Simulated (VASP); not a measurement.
A run of VASP 6.6.1 is set up as follows.

INCAR

```
  PREC = Accurate
  ENCUT = 500
  EDIFF = 1E-7
  ISMEAR = 0
  SIGMA = 0.1
  LREAL = False
  LASPH = True
  NELM = 200
  ALGO = Normal
  ISIF = 4
  LWAVE = False
  LCHARG = False
  GGA = PE
  IBRION = 2
  NSW = 50
  EDIFFG = -0.01
  GGA_COMPAT = False
  NELMIN = 4
  LMAXMIX = 6
```

The input KPOINTS:

```
Automatic mesh
0
Gamma
  6 6 6
```

File POSCAR:

```
TmB3Au
1.0
    5.2186127832      0.0000000000      0.0000000000
   -2.6093063916      4.5194512427      0.0000000000
    0.0000000000      0.0000000000      5.6402809878
Tm B Au
2 6 2
Direct
    0.3333333333      0.6666666667      0.7500000000
    0.6666666667      0.3333333333      0.2500000000
    0.2247082722      0.7752917278      0.2500000000
    0.4494165445      0.2247082722      0.7500000000
    0.2247082722      0.4494165445      0.2500000000
    0.7752917278      0.2247082722      0.7500000000
    0.5505834555      0.7752917278      0.2500000000
    0.7752917278      0.5505834555      0.7500000000
    0.0000000000      0.0000000000      0.0000000000
    0.0000000000      0.0000000000      0.5000000000
```

Potentials or basis: VASP PAW PBE potentials, release 64 (Tm_3, B, Au), 4f in core.

Run with:

```bash
$ cat potpaw_PBE.64/Tm_3/POTCAR potpaw_PBE.64/B/POTCAR potpaw_PBE.64/Au/POTCAR > POTCAR
$ mpirun -np 1 vasp_std > vasp.out
```

(1) Estimate the band gap on the k mesh.

## Answers

(1) zero (bands 29 and 30 overlap by 2.01 eV).

Caveat: spin-orbit coupling is left out, which moves the levels of the heavy elements; the 4f electrons are frozen in the core, so they carry no moment and show no levels.

The PBE cell relaxation behind this (10 atoms in its input) needed 5 min (wall time) on one MPI rank of Intel Xeon Platinum 8375C (Ice Lake). The host was shared, so the time is rough.
